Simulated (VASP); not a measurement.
The system is B3Pd.

```
B Pd
1.0
     3.99510    0.00000    0.00000
    -1.99755    3.45986    0.00000
     0.00000    0.00000    7.08450
B Pd
6 2
Direct
  0.00000 0.00000 0.25000
  0.00000 0.00000 0.75000
  0.33333 0.66667 0.58300
  0.66667 0.33333 0.08300
  0.33333 0.66667 0.91700
  0.66667 0.33333 0.41700
  0.33333 0.66667 0.25000
  0.66667 0.33333 0.75000
```

The cell was generated, and may not be a known phase.

```yaml
Program: VASP 6.6.1
Task: relaxation of cell and atoms
Functional: PBE
Potentials_or_basis: VASP PAW PBE potentials, release 64 (B, Pd)
Cutoff: 500 eV
k_mesh: 5 × 5 × 3
Occupations: gaussian, width 0.2 eV
Spin: no spin polarisation
```

At the start: pressure -25.6 GPa; volume 12.24 Å³/atom.

Q: Where does the relaxation end?

A: Over 12 steps the energy falls by 435.5 meV/atom and the volume is 9.69 Å³/atom (-20.8 %); space group P6_3/mmc (No. 194, to 0.1 Å) before and after.

The path:
```
step  energy change (eV)  largest force (eV/Å)  pressure (GPa)  volume (Å³)
   1              0.0000                0.5743          -25.62        97.93
   2             -2.3440                1.2337            9.21        72.72
   3             -2.4091                1.1608            1.57        75.39
   4             -2.8426                1.2954            4.77        74.27
   5             -3.2122                0.7961           15.82        72.03
   6             -3.2210                0.7342           10.19        72.95
   7             -3.2656                0.2218           12.36        72.55
   8             -3.4167                0.9003            5.66        75.65
   9             -3.4174                0.8255            5.95        75.47
  10             -3.4821                0.0039            0.01        77.50
  11             -3.4821                0.0004           -0.02        77.51
  12             -3.4837                0.0106            0.05        77.55
```

Final structure:
```yaml
crystal:
  lattice:
    - [3.86563, 0.00000, 0.00000]
    - [-1.93282, 3.34774, 0.00000]
    - [0.00000, 0.00000, 5.99245]
  atoms:
    - { symbol: B, position: [0.00000, 0.00000, 0.25000] }
    - { symbol: B, position: [0.00000, 0.00000, 0.75000] }
    - { symbol: B, position: [0.33333, 0.66667, 0.61059] }
    - { symbol: B, position: [0.66667, 0.33333, 0.11059] }
    - { symbol: B, position: [0.33333, 0.66667, 0.88941] }
    - { symbol: B, position: [0.66667, 0.33333, 0.38941] }
    - { symbol: Pd, position: [0.33333, 0.66667, 0.25000] }
    - { symbol: Pd, position: [0.66667, 0.33333, 0.75000] }
```

Caveat: the k points lie up to 0.38 Å⁻¹ apart in the final cell, too coarse for converged energies and pressures of a metal; the volume moved by over 15 % at a fixed basis, so the end points are rough.

Time and hardware: the PBE cell relaxation behind this (8 atoms in its input) took 6.6 min (wall time) on one MPI rank of Intel Xeon (Emerald Rapids). The command was `mpirun -np 1 vasp_std > vasp.out`. The host was shared with other jobs.
